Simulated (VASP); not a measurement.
Crystal: SiO2.

```
CELL_PARAMETERS angstrom
4.17730 0.00000 0.00000
0.00000 4.17730 0.00000
0.00000 0.00000 2.66520
ATOMIC_POSITIONS crystal
Si 0.00000 0.00000 0.00000
Si 0.50000 0.50000 0.50000
O 0.30590 0.30590 0.00000
O 0.19410 0.80590 0.50000
O 0.69410 0.69410 0.00000
O 0.80590 0.19410 0.50000
```

```yaml
Program: VASP 6.6.1
Task: relaxation of cell and atoms
Functional: PBE
Potentials_or_basis: VASP PAW PBE potentials, release 64 (Si, O)
Cutoff: 600 eV
k_mesh: 6 × 6 × 10
Occupations: fermi-dirac, width 0.02 eV
Spin: no spin polarisation
```

At the start: pressure 11.0 GPa; volume 7.75 Å³/atom.

**Question.** How do energy, volume and symmetry change on relaxing?

**Answer.** Over 7 steps the energy falls by 9.2 meV/atom and the volume is 8.04 Å³/atom (+3.7 %); space group P4_2/mnm (No. 136, to 0.1 Å) before and after.

Step by step:
| step | energy change (eV) | largest force (eV/Å) | pressure (GPa) | volume (Å³) |
| --- | --- | --- | --- | --- |
| 1 | 0.0000 | 0.0984 | 10.97 | 46.51 |
| 2 | 0.0338 | 0.4650 | -11.92 | 50.17 |
| 3 | -0.0520 | 0.1697 | 0.08 | 48.07 |
| 4 | -0.0520 | 0.1647 | 0.27 | 48.03 |
| 5 | -0.0546 | 0.0198 | 0.15 | 48.16 |
| 6 | -0.0546 | 0.0181 | 0.15 | 48.16 |
| 7 | -0.0549 | 0.0033 | -0.10 | 48.23 |

Final structure:
```
Si O
1.0
     4.23147    0.00000    0.00000
     0.00000    4.23147    0.00000
     0.00000    0.00000    2.69337
Si O
2 4
Direct
  0.00000 0.00000 0.00000
  0.50000 0.50000 0.50000
  0.30674 0.30674 0.00000
  0.19326 0.80674 0.50000
  0.69326 0.69326 0.00000
  0.80674 0.19326 0.50000
```

The PBE cell relaxation behind this (6 atoms in its input) took 83 s on one MPI rank of Intel Xeon 6975P-C (Granite Rapids). Launch command: `mpirun -np 1 vasp_std > vasp.out`. The host was shared with other jobs.
